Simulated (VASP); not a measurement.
AlCo: single point with PBE

AlCo:

```
Al Co
1.0
     2.85190    0.00000    0.00000
     0.00000    4.03320    0.00000
     0.00000    0.00000   16.56653
Al Co
8 8
Direct
  0.00000 0.00000 0.00703
  0.00000 0.50000 0.12484
  0.00000 0.00000 0.25016
  0.00000 0.50000 0.36797
  0.50000 0.50000 0.50703
  0.50000 0.00000 0.62484
  0.50000 0.50000 0.75016
  0.50000 0.00000 0.86797
  0.50000 0.50000 0.00284
  0.50000 0.00000 0.12833
  0.50000 0.50000 0.24667
  0.50000 0.00000 0.37216
  0.00000 0.00000 0.50284
  0.00000 0.50000 0.62833
  0.00000 0.00000 0.74667
  0.00000 0.50000 0.87216
```

```json
{
 "Program": "VASP 6.6.1",
 "Task": "single point",
 "Functional": "PBE",
 "Potentials or basis": "VASP PAW PBE potentials, release 64 (Al, Co)",
 "Cutoff": "520 eV",
 "k mesh": "12 × 8 × 2",
 "Occupations": "gaussian, width 0.1 eV",
 "Spin": "no spin polarisation"
}
```

The pressure is -1.8 GPa and the largest force is 0.009 eV/Å. The band gap on the k mesh is zero (bands 48 and 49 overlap by 0.92 eV).

Forces in eV/Å, atoms in the order of the input:
```
Al   0.000  0.000 -0.007
Al   0.000  0.000  0.006
Al   0.000  0.000 -0.006
Al   0.000  0.000  0.007
Al   0.000  0.000 -0.007
Al   0.000  0.000  0.006
Al   0.000  0.000 -0.006
Al   0.000  0.000  0.007
Co   0.000  0.000 -0.009
Co   0.000  0.000  0.005
Co   0.000  0.000 -0.005
Co   0.000  0.000  0.009
Co   0.000  0.000 -0.009
Co   0.000  0.000  0.005
Co   0.000  0.000 -0.005
Co   0.000  0.000  0.009
```

Stress tensor (GPa, compression positive):
```
-1.74  0.00  0.00
 0.00 -3.58  0.00
 0.00  0.00  0.02
```

Levels at points of the mesh, in eV from the Fermi level:
```
           k point  band 44  band 45  band 46  band 47  band 48  band 49  band 50  band 51  band 52  band 53
(0.00, 0.00, 0.00)    -0.77    -0.73    -0.66    -0.29    -0.23    -0.10     0.34     0.47     1.70     1.84
(0.50, 0.00, 0.00)    -0.21    -0.02    -0.02     0.32     0.32     0.40     0.40     0.87     0.87     0.90
(0.00, 0.50, 0.00)    -0.73    -0.65    -0.65    -0.33    -0.33    -0.20    -0.20     0.49     0.49     0.52
(0.50, 0.50, 0.00)    -0.93    -0.65    -0.65    -0.65    -0.65     0.05     0.05     0.05     0.05     0.39
(0.00, 0.00, 0.50)    -0.82    -0.68    -0.68    -0.26    -0.26     0.03     0.03     1.00     1.00     2.66
(0.50, 0.00, 0.50)    -0.28     0.04     0.04     0.32     0.32     0.40     0.40     0.72     0.72     1.15
(0.00, 0.50, 0.50)    -0.78    -0.63    -0.63    -0.32    -0.32    -0.20    -0.20     0.38     0.38     0.94
(0.50, 0.50, 0.50)    -1.02    -0.62    -0.62    -0.62    -0.62     0.06     0.06     0.06     0.06     0.38
```

Wall time 35 min on 1 thread of Oxide Virtual Turin-like Processor (shared host), peak memory 0.58 GiB.

Caveat: the run has no spin polarisation. Spin polarisation is off, so any magnetic state and its effect on volume and gap are missing.
